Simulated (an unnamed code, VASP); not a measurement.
**Si: VASP beside the unnamed code**

```
Si
1.0
     0.00000    2.73497    2.73497
     2.73497    0.00000    2.73497
     2.73497    2.73497    0.00000
Si
2
Direct
  0.00000 0.00000 0.00000
  0.25000 0.25000 0.25000
```

Alike in both runs: task single point; functional PBE; k mesh 8 × 8 × 8; occupations gaussian, width 0.02 eV; no spin polarisation.

```csv
,VASP,unnamed code
version,VASP 6.6.1,unnamed code
potentials or method,"VASP PAW PBE potentials, release 64 (Si), cutoff 500 eV","scalar-relativistic, plane waves, PAW"
valence electrons in the cell,8,8
```

The unnamed code gave:

- gap on the k mesh at the Fermi level (eV): 0.65
- least direct gap on the mesh (eV): 2.55
- pressure (GPa): 0.0

Task: Which values does VASP return?

Result: gap on the k mesh at the Fermi level (eV): 0.65; least direct gap on the mesh (eV): 2.56; pressure (GPa): -0.1.

With one functional, cell and mesh, what is left measures potentials, basis and numerics.

Time and hardware:

- unnamed code: 0.75 s of wall time on 2 threads of an Intel Xeon Platinum 8488C (Sapphire Rapids), started by `dft run input.yaml --threads 2 --pin off --max-ram 5120MiB --backend cpu --events-out ev --progress --plain --runs-dir out`.

Each run was timed once on a shared host, so it is rough. A run may also have computed things that aren't shown. The unnamed code was a development build.
